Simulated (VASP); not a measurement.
LaZn:

```xyz
2
Lattice="3.7500 0.0000 0.0000 0.0000 3.7500 0.0000 0.0000 0.0000 3.7500" Properties=species:S:1:pos:R:3 pbc="T T T"
La    1.8750    1.8750    1.8750
Zn    0.0000    0.0000    0.0000
```

- Program: VASP 6.6.1
- Task: relaxation of cell and atoms
- Functional: PBEsol
- Potentials or basis: VASP PAW PBE potentials, release 64 (La, Zn)
- Cutoff: 500 eV
- k mesh: 8 × 8 × 8
- Occupations: fermi-dirac, width 0.1 eV
- Spin: no spin polarisation

At the start: pressure -2.1 GPa; volume 26.37 Å³/atom.

How do energy, volume and symmetry change on relaxing?

Over 3 steps the energy falls by 7.6 meV/atom and the volume is 25.25 Å³/atom (-4.2 %); space group Pm-3m (No. 221, to 0.1 Å) before and after.

Step by step:
```tsv
step	energy change (eV)	largest force (eV/Å)	pressure (GPa)	volume (Å³)
1	0.0000	0.0000	-2.10	52.73
2	-0.0148	0.0000	0.38	50.14
3	-0.0152	0.0000	0.00	50.49
```

Final structure:
```
CELL_PARAMETERS angstrom
3.69612 0.00000 0.00000
0.00000 3.69612 0.00000
0.00000 0.00000 3.69612
ATOMIC_POSITIONS crystal
La 0.50000 0.50000 0.50000
Zn 0.00000 0.00000 0.00000
```

Caveat: the PAW data sets were made with another functional, which shifts forces and pressure a little.

Timing: the PBEsol cell relaxation behind this (2 atoms in its input) needed 2.6 min of wall time on one MPI rank of Intel Xeon (Emerald Rapids). The command was `mpirun -np 1 vasp_std > vasp.out`. The host was shared, so the time is rough.
